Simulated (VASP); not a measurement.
A run of VASP 6.6.1:

File INCAR:

```
PREC = Accurate
ENCUT = 600
EDIFF = 1E-6
ISMEAR = -1
SIGMA = 0.02
LREAL = F
LASPH = T
NELM = 100
ALGO = Normal
ISIF = 3
LWAVE = F
LCHARG = F
GGA = PS
IBRION = 2
NSW = 80
EDIFFG = -0.005
```

The input KPOINTS:

```
regular mesh
0
Gamma
  12 12 4
```

POSCAR

```
GaN
1.0
    3.0051167725      0.0000000000      0.0000000000
   -1.5025583863      2.6025074663      0.0000000000
    0.0000000000      0.0000000000      5.0954783185
Ga N
2 2
Direct
    0.0000000000      0.0000000000      0.0000000000
    0.0000000000      0.0000000000      0.5000000000
    0.3333333333      0.6666666667      0.2500000000
    0.6666666667      0.3333333333      0.7500000000
```

Potentials or basis: VASP PAW PBE potentials, release 64 (Ga_d, N).

The run is started by

```console
$ cat potpaw_PBE.64/Ga_d/POTCAR potpaw_PBE.64/N/POTCAR > POTCAR
$ mpirun -np 1 vasp_std > vasp.out
```

Hardware: 1 thread of Intel(R) Xeon(R) Platinum 8488C (Sapphire Rapids) (shared host).

Problem. Estimate the wall time of this run.

Solution. It took 3.1 min on 1 thread of Intel(R) Xeon(R) Platinum 8488C (Sapphire Rapids), on a shared host, peak memory 0.2 GiB. Counts: scf iterations 48, k points 57, ion steps 6.
